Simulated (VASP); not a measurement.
Crystal: Si.

```
Si
1.0
     0.00000    2.71850    2.71850
     2.71850    0.00000    2.71850
     2.71850    2.71850    0.00000
Si
2
Direct
  0.50000 0.50000 0.50000
  0.75000 0.75000 0.75000
```

```yaml
Program: VASP 6.6.1
Task: relaxation of cell and atoms
Functional: LDA
Potentials_or_basis: VASP PAW LDA potentials, release 64 (Si)
Cutoff: 500 eV
k_mesh: 12 × 12 × 12
Occupations: gaussian, width 0.02 eV
Spin: no spin polarisation
```

At the start: pressure -1.8 GPa; volume 20.09 Å³/atom.

Task: Where does the relaxation end?

Result: Over 3 steps the energy falls by 2.1 meV/atom and the volume is 19.71 Å³/atom (-1.9 %); space group Fd-3m (No. 227, to 0.1 Å) before and after.

The path:
```
step  energy change (eV)  largest force (eV/Å)  pressure (GPa)  volume (Å³)
   1              0.0000                0.0000           -1.76        40.18
   2             -0.0021                0.0000            1.31        38.91
   3             -0.0042                0.0000            0.00        39.43
```

Final structure:
```
CELL_PARAMETERS angstrom
0.00000 2.70141 2.70141
2.70141 0.00000 2.70141
2.70141 2.70141 0.00000
ATOMIC_POSITIONS crystal
Si 0.50000 0.50000 0.50000
Si 0.75000 0.75000 0.75000
```

Timing: the LDA cell relaxation behind this (2 atoms in its input) took 38 s of wall time on one MPI rank of Intel Xeon 8481C. The command was `mpirun -np 1 vasp_std > vasp.out`. The host was shared with other jobs, which can slow a run.
